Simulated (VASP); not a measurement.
Write the native input for VASP 6.6.1 that does the following.

* Task: single point
* Functional: PBE
* Dispersion: D3(BJ)
* Potentials or basis: VASP PAW PBE potentials, release 64 (Ga_d, Sb, H)
* Cutoff: 400 eV
* k mesh: 6 × 6 × 1
* Occupations: gaussian, width 0.05 eV
* Spin: no spin polarisation
* Dipole correction: yes
* Further INCAR settings: ALGO = Normal; EDIFF = 1e-06; NBANDS = 18; NELMDL = -8

The structure of GaSbH2 lies in POSCAR:

```
GaSbH2
1.0
    4.3491655207      0.0000000000      0.0000000000
   -2.1745827604      3.7664878262      0.0000000000
    0.0000000000      0.0000000000     18.7051453226
Ga Sb H
1 1 2
Direct
    0.3333333333      0.6666666667      0.2515428371
    0.6666666667      0.3333333333      0.2138449037
    0.1208021958      0.5604015796      0.3905420245
   -0.1208021958      0.4395984204      0.3905420245
```

The input as run:

INCAR

```
SYSTEM = GaSbH2
PREC     = Accurate       ! precision mode
ENCUT    = 400            ! plane-wave cutoff, eV
EDIFF    = 1E-6           ! SCF threshold, eV
ISMEAR   = 0              ! smearing method
SIGMA    = 0.05           ! smearing width, eV
LREAL    = .FALSE.        ! projectors in reciprocal space
LASPH    = .TRUE.         ! aspherical terms in the spheres
NELM     = 120            ! most SCF steps
ALGO     = Normal         ! electronic algorithm
ISIF     = 2              ! what is computed and relaxed
LWAVE    = .FALSE.        ! write WAVECAR
LCHARG   = .TRUE.         ! write CHGCAR
LDIPOL   = .TRUE.       
IDIPOL   = 3            
DIPOL    = 0.5 0.5 0.312
GGA      = PE             ! functional
IVDW     = 12             ! dispersion correction
LELF     = .TRUE.         ! ELF
LVHAR    = .TRUE.       
LVACPOTAV= .TRUE.       
NBANDS   = 18             ! bands
GGA_COMPAT= .FALSE.      
NELMDL   = -8
```

KPOINTS

```
Automatic mesh
0
G
  6 6 1
  0 0 0
```

Potentials or basis: VASP PAW PBE potentials, release 64 (Ga_d, Sb, H).

The run is started by

```sh
$ cat potpaw_PBE.64/Ga_d/POTCAR potpaw_PBE.64/Sb/POTCAR potpaw_PBE.64/H/POTCAR > POTCAR
$ mpirun -np 1 vasp_std > vasp.out
```

Results of the run:

```
Largest force              : 3.166 eV/Å
Band gap on the k mesh     : 0.89 eV
Dispersion energy per atom : -0.096 eV
```

Caveat: spin-orbit coupling is left out, which moves the levels of the heavy elements.

It took 90 s on 1 thread of Intel(R) Xeon(R) Processor (Emerald Rapids) (shared host), peak memory 0.32 GiB.
